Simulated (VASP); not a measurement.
# SnTe (Fm-3m) in VASP: a series of runs

The runs below take SnTe through single point, with PBEsol.

Program: VASP 6.6.1. These are calculated values, not measurements. Logs are shortened: lines on timing, memory, paths and dates and some standing lists are left out, and cuts for length are marked.

### Step 1. The cell of the first run

It takes space group Fm-3m (No. 225, cubic). The conventional cell has a = 6.302 Å, b = 6.302 Å, c = 6.302 Å, α = 90.00°, β = 90.00°, γ = 90.00°. Within 4.1 Å of Te (site symmetry m-3m) lie 6 Sn at 3.15 Å. Sn (site symmetry m-3m) has 6 Te at 3.15 Å within 4.1 Å.

### Step 2. Single point, PBEsol

File INCAR:

```
SYSTEM = SnTe
PREC = Accurate
ENCUT = 500
EDIFF = 1E-6
ISMEAR = 0
SIGMA = 0.02
LREAL = .FALSE.
LASPH = .TRUE.
NELM = 120
ALGO = Normal
ISIF = 2
LWAVE = .FALSE.
LCHARG = .FALSE.
GGA = PS
NBANDS = 17
GGA_COMPAT = .FALSE.
```

File KPOINTS:

```
regular mesh
0
G
  11 11 11
  0 0 0
```

File POSCAR:

```
SnTe
1.0
    0.0000000000      3.1508500000      3.1508500000
    3.1508500000      0.0000000000      3.1508500000
    3.1508500000      3.1508500000      0.0000000000
Te Sn
1 1
Direct
    0.5000000000      0.5000000000      0.5000000000
    0.0000000000      0.0000000000      0.0000000000
```

Potentials or basis: VASP PAW PBE potentials, release 64 (Te, Sn_d).

Run with:

```sh
> cat potpaw_PBE.64/Te/POTCAR potpaw_PBE.64/Sn_d/POTCAR > POTCAR
> mpirun -np 1 vasp_std > vasp.out
```

OUTCAR:

```text
SYSTEM = SnTe
   PREC = Accurate
   ENCUT = 500
   EDIFF = 1E-6
   ISMEAR = 0
   LREAL = .FALSE.
   LASPH = .TRUE.
   NELM = 120
   ISIF = 2
   GGA = PS

 ion  position               nearest neighbor table
   1  0.500  0.500  0.500-   2 3.15   2 3.15   2 3.15   2 3.15   2 3.15   2 3.15
   2  0.000  0.000  0.000-   1 3.15   1 3.15   1 3.15   1 3.15   1 3.15   1 3.15

  LATTYP: Found a face centered cubic cell.
 ALAT       =     6.3017000000

  Lattice vectors:

 A1 = (   0.0000000000,   3.1508500000,   3.1508500000)
 A2 = (   3.1508500000,   0.0000000000,   3.1508500000)
 A3 = (   3.1508500000,   3.1508500000,   0.0000000000)

Analysis of symmetry for initial positions (statically):
=====================================================================
 Subroutine PRICEL returns:
 Original cell was already a primitive cell.

 Routine SETGRP: Setting up the symmetry group for a
 face centered cubic supercell.

 Subroutine GETGRP returns: Found 48 space group operations
 (whereof 48 operations were pure point group operations)
 out of a pool of 48 trial point group operations.

The static configuration has the point symmetry O_h .

Analysis of symmetry for dynamics (positions and initial velocities):
=====================================================================
 Subroutine PRICEL returns:
 Original cell was already a primitive cell.

 Routine SETGRP: Setting up the symmetry group for a
 face centered cubic supercell.

 Subroutine GETGRP returns: Found 48 space group operations
 (whereof 48 operations were pure point group operations)
 out of a pool of 48 trial point group operations.

The dynamic configuration has the point symmetry O_h .

 Subroutine INISYM returns: Found 48 space group operations
 (whereof 48 operations are pure point group operations),
 and found     1 'primitive' translations

----------------------------------------------------------------------------------------

                                     Primitive cell

  volume of cell :      62.5624

  direct lattice vectors                    reciprocal lattice vectors
     0.000000000  3.150850000  3.150850000    -0.158687338  0.158687338  0.158687338
     3.150850000  0.000000000  3.150850000     0.158687338 -0.158687338  0.158687338
     3.150850000  3.150850000  0.000000000     0.158687338  0.158687338 -0.158687338

  length of vectors
     4.455974803  4.455974803  4.455974803     0.274854533  0.274854533  0.274854533

  position of ions in fractional coordinates (direct lattice)
     0.500000000  0.500000000  0.500000000
[... 78 lines left out ...]
   EDIFF  = 0.1E-05   stopping-criterion for ELM
   LREAL  =      F    real-space projection
   EDIFFG = 0.1E-04   stopping-criterion for IOM
   NSW    =      0    number of steps for IOM
   IBRION =     -1    ionic relax: 0-MD 1-quasi-New 2-CG
   NFREE  =      0    steps in history (QN), initial steepest desc. (CG)
   ISIF   =      2    stress and relaxation
   ISYM   =      2    0-nonsym 1-usesym 2-fastsym
   POTIM  = 0.5000    time-step for ionic-motion
   TEBEG  =    0.0;   TEEND  =   0.0 temperature during run
   PSTRESS=    0.0 pullay stress
   NELECT =      20.0000    total number of electrons
   NUPDOWN=      -1.0000    fix difference up-down
   EMIN   =  10.00;   EMAX   =-10.00  energy-range for DOS
   EFERMI =   0.00;   METHOD = LEGACY
   ISMEAR =     0;   SIGMA  =   0.02  broadening in eV -4-tet -1-fermi 0-gaus
   EFERMI_NEDOS =   21; number of points for ismear=-14 and -15
   IALGO  =     38    algorithm
   IMIX   =      4    mixing-type and parameters
     AMIX     =   0.40;   BMIX     =  1.00
     AMIX_MAG =   1.60;   BMIX_MAG =  1.00
  volume/ion in A,a.u.               =      31.28       211.10
  Fermi-wavevector in a.u.,A,eV,Ry     =   1.119387  2.115336 17.048485  1.253028
  Thomas-Fermi vector in A             =   2.256026
   LORBIT       =      0    0 simple, 1 ext, 2 COOP (PROOUT), +10 PAW based schemes
   GGA     = PS    functional components
   LHFCALC =     F    Hartree Fock is set to
   AEXX    =    0.0000 exact exchange contribution
   IVDW    =     0    specifies the selected vdW correction
   LEPSILON=     F    determine dielectric tensor
   LRPA    =     F    only Hartree local field effects (RPA)
 non-spin polarized calculation
 Gauss-broadening in eV      SIGMA  =   0.02
  energy-cutoff  :      500.00
  volume of cell :       62.56
 maximum number of plane-waves:      1639
   NGX = 17   NGY = 17   NGZ = 17

 number of electron      20.0000011 magnetization

 Free energy of the ion-electron system (eV)
  ---------------------------------------------------
  ext. energy  EPLUGINS =         0.00000000
  ---------------------------------------------------
  free energy    TOTEN  =        -8.33925295 eV

  energy without entropy =       -8.33925295  energy(sigma->0) =       -8.33925295

 E-fermi :   6.7856     XC(G=0):  -9.6526

 val. band max:        6.6209107153   @ k =   0.4545   0.0000   0.0000
 cond. band min:       7.0539043568   @ k =   0.4545   0.0000   0.0000
 fundamental gap:      0.4329936415
 Fermi energy:         6.7855938132

 k-point     1 :       0.0000    0.0000    0.0000
  band No.  band energies     occupation
      1     -14.9758      2.00000
      2     -14.9758      2.00000
      3     -14.9689      2.00000
      4     -14.9689      2.00000
      5     -14.9689      2.00000
      6      -6.0151      2.00000
[... 457 lines left out ...]
      4     -14.9655      2.00000
      5     -14.9640      2.00000
      6      -5.3222      2.00000
[... 9 lines left out ...]
     16      14.6303      0.00000
     17      14.7965      0.00000

 [... further k-points ...]

------------------------ aborting loop because EDIFF is reached ----------------------------------------

  FORCE on cell =-STRESS in cart. coord.  units (eV):
  Direction    XX          YY          ZZ          XY          YZ          ZX
  --------------------------------------------------------------------------------------
  -------------------------------------------------------------------------------------
  Total       -0.1190676     -0.1190676     -0.1190676      0.0000000      0.0000000     -0.0000000
  in kB       -3.0492354     -3.0492354     -3.0492354      0.0000000      0.0000000     -0.0000000
  external PRESSURE =      -3.0492354 kB  Pullay stress =       0.0000000 kB

 VOLUME and BASIS-vectors are now :
 -----------------------------------------------------------------------------
  energy-cutoff  :      500.00
  volume of cell :       62.56
      direct lattice vectors                 reciprocal lattice vectors
     0.000000000  3.150850000  3.150850000    -0.158687338  0.158687338  0.158687338
     3.150850000  0.000000000  3.150850000     0.158687338 -0.158687338  0.158687338
     3.150850000  3.150850000  0.000000000     0.158687338  0.158687338 -0.158687338

 POSITION                                       TOTAL-FORCE (eV/Angst)
 -----------------------------------------------------------------------------------
      3.15085      3.15085      3.15085        -0.000000     -0.000000     -0.000000
      0.00000      0.00000      0.00000         0.000000      0.000000      0.000000
 -----------------------------------------------------------------------------------
    total drift:                                0.000000     -0.000000     -0.000000

  FREE ENERGIE OF THE ION-ELECTRON SYSTEM (eV)
  ---------------------------------------------------
  free  energy   TOTEN  =        -8.3392529547 eV

  energy  without entropy=       -8.3392529547  energy(sigma->0) =       -8.33925295
```

It took 28 s on 1 thread of Intel Xeon (Emerald Rapids), shared host; peak memory 0.21 GiB.

What came out:

- Free energy: -8.3393 eV
- Pressure: -0.3 GPa

Levels at points of the mesh, in eV from the Fermi level:
```
           k point  band 8  band 9  band 10  band 11  band 12  band 13
(0.00, 0.00, 0.00)   -2.11   -2.11    -2.11     3.35     3.35     3.35
```

Caveat: this odd mesh misses L, so gap, dielectric constants and Born charges aren't listed; the PAW data sets were made with another functional, which shifts forces and pressure a little; spin-orbit coupling is left out, which moves the levels of the heavy elements.

### Step 3. Single point, PBEsol

This run uses another cell than the first one, of 29.40 Å³/atom.

File INCAR:

```
ALGO     = Normal         # electronic algorithm
EDIFF    = 1E-6           # SCF threshold, eV
ENCUT    = 500            # plane-wave cutoff, eV
GGA      = PS             # functional
GGA_COMPAT= False        
ISIF     = 2              # what is computed and relaxed
ISMEAR   = 0              # smearing method
LASPH    = True           # aspherical terms in the spheres
LCHARG   = False          # write CHGCAR
LREAL    = False          # projectors in reciprocal space
LWAVE    = False          # write WAVECAR
NBANDS   = 17             # bands
NELM     = 120            # most SCF steps
PREC     = Accurate       # precision mode
SIGMA    = 0.02           # smearing width, eV
```

File KPOINTS:

```
k-points
0
Gamma
  11 11 11
```

File POSCAR:

```
SnTe
1.0
    0.0000000000      3.0865288906      3.0865288906
    3.0865288906      0.0000000000      3.0865288906
    3.0865288906      3.0865288906      0.0000000000
Te Sn
1 1
Direct
    0.5000000000      0.5000000000      0.5000000000
    0.0000000000      0.0000000000      0.0000000000
```

Potentials or basis: VASP PAW PBE potentials, release 64 (Te, Sn_d).

Run with:

```sh
> cat potpaw_PBE.64/Te/POTCAR potpaw_PBE.64/Sn_d/POTCAR > POTCAR
> mpirun -np 1 vasp_std > vasp.out
```

OUTCAR:

```text
EDIFF = 1E-6
   ENCUT = 500
   GGA = PS
   ISIF = 2
   ISMEAR = 0
   LASPH = True
   LREAL = False
   NELM = 120
   PREC = Accurate

 ion  position               nearest neighbor table
   1  0.500  0.500  0.500-   2 3.09   2 3.09   2 3.09   2 3.09   2 3.09   2 3.09
   2  0.000  0.000  0.000-   1 3.09   1 3.09   1 3.09   1 3.09   1 3.09   1 3.09

  LATTYP: Found a face centered cubic cell.
 ALAT       =     6.1730577812

  Lattice vectors:

 A1 = (   0.0000000000,   3.0865288906,   3.0865288906)
[... 666 lines left out ...]
------------------------ aborting loop because EDIFF is reached ----------------------------------------

  FORCE on cell =-STRESS in cart. coord.  units (eV):
  Direction    XX          YY          ZZ          XY          YZ          ZX
  --------------------------------------------------------------------------------------
  -------------------------------------------------------------------------------------
  Total        1.0965379      1.0965379      1.0965379      0.0000000     -0.0000000      0.0000000
  in kB       29.8739883     29.8739883     29.8739883      0.0000000     -0.0000000      0.0000000
  external PRESSURE =      29.8739883 kB  Pullay stress =       0.0000000 kB

 VOLUME and BASIS-vectors are now :
 -----------------------------------------------------------------------------
  energy-cutoff  :      500.00
  volume of cell :       58.81
      direct lattice vectors                 reciprocal lattice vectors
     0.000000000  3.086528891  3.086528891    -0.161994272  0.161994272  0.161994272
     3.086528891  0.000000000  3.086528891     0.161994272 -0.161994272  0.161994272
     3.086528891  3.086528891  0.000000000     0.161994272  0.161994272 -0.161994272

 POSITION                                       TOTAL-FORCE (eV/Angst)
 -----------------------------------------------------------------------------------
      3.08653      3.08653      3.08653         0.000000     -0.000000      0.000000
      0.00000      0.00000      0.00000        -0.000000      0.000000     -0.000000
 -----------------------------------------------------------------------------------
    total drift:                                0.000000     -0.000000     -0.000000

  FREE ENERGIE OF THE ION-ELECTRON SYSTEM (eV)
  ---------------------------------------------------
  free  energy   TOTEN  =        -8.3087223227 eV

  energy  without entropy=       -8.3087223227  energy(sigma->0) =       -8.30872232
```

OSZICAR:

```text
N       E                     dE             d eps       ncg     rms          rms(c)
DAV:   1     0.125397089449E+03    0.12540E+03   -0.92287E+03  1929   0.135E+03
DAV:   2     0.269778944949E+01   -0.12270E+03   -0.11942E+03  2016   0.329E+02
DAV:   3    -0.804723866852E+01   -0.10745E+02   -0.10687E+02  2359   0.872E+01
DAV:   4    -0.834077724827E+01   -0.29354E+00   -0.29337E+00  2233   0.150E+01
DAV:   5    -0.835235034046E+01   -0.11573E-01   -0.11572E-01  2669   0.293E+00    0.553E+00
DAV:   6    -0.831194433596E+01    0.40406E-01   -0.80254E-02  2731   0.238E+00    0.346E+00
DAV:   7    -0.830958245017E+01    0.23619E-02   -0.39578E-02  2509   0.132E+00    0.542E-01
DAV:   8    -0.830866405415E+01    0.91840E-03   -0.69219E-03  2481   0.739E-01    0.168E-01
DAV:   9    -0.830873972285E+01   -0.75669E-04   -0.46606E-04  2420   0.200E-01    0.565E-02
DAV:  10    -0.830872280737E+01    0.16915E-04   -0.60696E-05  2530   0.776E-02    0.246E-02
DAV:  11    -0.830872226021E+01    0.54716E-06   -0.15144E-05  2536   0.364E-02    0.548E-03
DAV:  12    -0.830872232270E+01   -0.62490E-07   -0.12253E-06  1290   0.136E-02
   1 F= -.83087223E+01 E0= -.83087223E+01  d E =-.631034E-24
```

stdout:

```text
POSCAR found type information on POSCAR TeSn
 POSCAR found :  2 types and       2 ions
 scaLAPACK will be used
 -----------------------------------------------------------------------------
|                                                                             |
|                                                                             |
|     You enforced a specific xc type in the INCAR file but a different       |
|     I HOPE YOU KNOW WHAT YOU ARE DOING!                                     |
|                                                                             |
 -----------------------------------------------------------------------------

 LDA part: xc-table for (Slater+PW92), standard interpolation
 POSCAR, INCAR and KPOINTS ok, starting setup
 FFT: planning ... GRIDC
 FFT: planning ... GRID_SOFT
 FFT: planning ... GRID
 WAVECAR not read
 entering main loop
```

Run time: 30 s. Hardware: 1 thread of Intel Xeon 8481C, shared host; peak memory 0.21 GiB.

What came out:

| Quantity | Value |
| --- | --- |
| Free energy | -8.3087 eV |
| Pressure | 3.0 GPa |

Caveat: this odd mesh misses L, so gap, dielectric constants and Born charges aren't listed; the PAW data sets were made with another functional, which shifts forces and pressure a little; spin-orbit coupling is left out, which moves the levels of the heavy elements.

### Step 4. Single point, PBEsol

This run uses another cell than the first one, of 32.22 Å³/atom.

File INCAR:

```
ALGO = Normal
EDIFF = 1E-6
ENCUT = 500
GGA = PS
GGA_COMPAT = F
ISIF = 2
ISMEAR = 0
LASPH = T
LCHARG = F
LREAL = F
LWAVE = F
NBANDS = 17
NELM = 120
PREC = Accurate
SIGMA = 0.02
```

KPOINTS is that of step 3.

File POSCAR:

```
SnTe
1.0
    0.0000000000      3.1820485636      3.1820485636
    3.1820485636      0.0000000000      3.1820485636
    3.1820485636      3.1820485636      0.0000000000
Te Sn
1 1
Direct
    0.5000000000      0.5000000000      0.5000000000
    0.0000000000      0.0000000000      0.0000000000
```

Run with:

```sh
> cat potpaw_PBE.64/Te/POTCAR potpaw_PBE.64/Sn_d/POTCAR > POTCAR
> mpirun -np 1 vasp_std > vasp.out
```

It took 51 s on 1 thread of Intel Xeon 8481C, shared host; peak memory 0.23 GiB.

Results (log left out):

| Property | Result |
| --- | --- |
| Free energy | -8.3287 eV |
| Pressure | -1.6 GPa |

Levels at points of the mesh, in eV from the Fermi level:
| k point | band 6 | band 7 | band 8 | band 9 | band 10 | band 11 | band 12 | band 13 | band 14 | band 15 |
| --- | --- | --- | --- | --- | --- | --- | --- | --- | --- | --- |
| (0.00, 0.00, 0.00) | -12.54 | -4.76 | -1.99 | -1.99 | -1.99 | 3.33 | 3.33 | 3.33 | 4.83 | 4.83 |

Caveat: this odd mesh misses L, so gap, dielectric constants and Born charges aren't listed; the PAW data sets were made with another functional, which shifts forces and pressure a little; spin-orbit coupling is left out, which moves the levels of the heavy elements.

### Step 5. Overview

```tsv
cell	pressure (GPa)
a = 4.456 Å, angles 60.0°, 2 atoms	-0.3
a = 4.365 Å, angles 60.0°, 2 atoms	3.0
a = 4.500 Å, angles 60.0°, 2 atoms	-1.6
```

Alike in all rows: task single point; level PBEsol; potentials or basis VASP PAW PBE potentials, release 64 (Te, Sn_d); no spin polarisation; k mesh 11 × 11 × 11; cutoff (eV) 500; smearing gaussian 0.02 eV.

Caveats: the PAW data sets were made with another functional, which shifts forces and pressure a little; spin-orbit coupling is left out, which moves the levels of the heavy elements.

Total energies depend on the potentials used, so only differences within one code and one set of settings carry meaning.
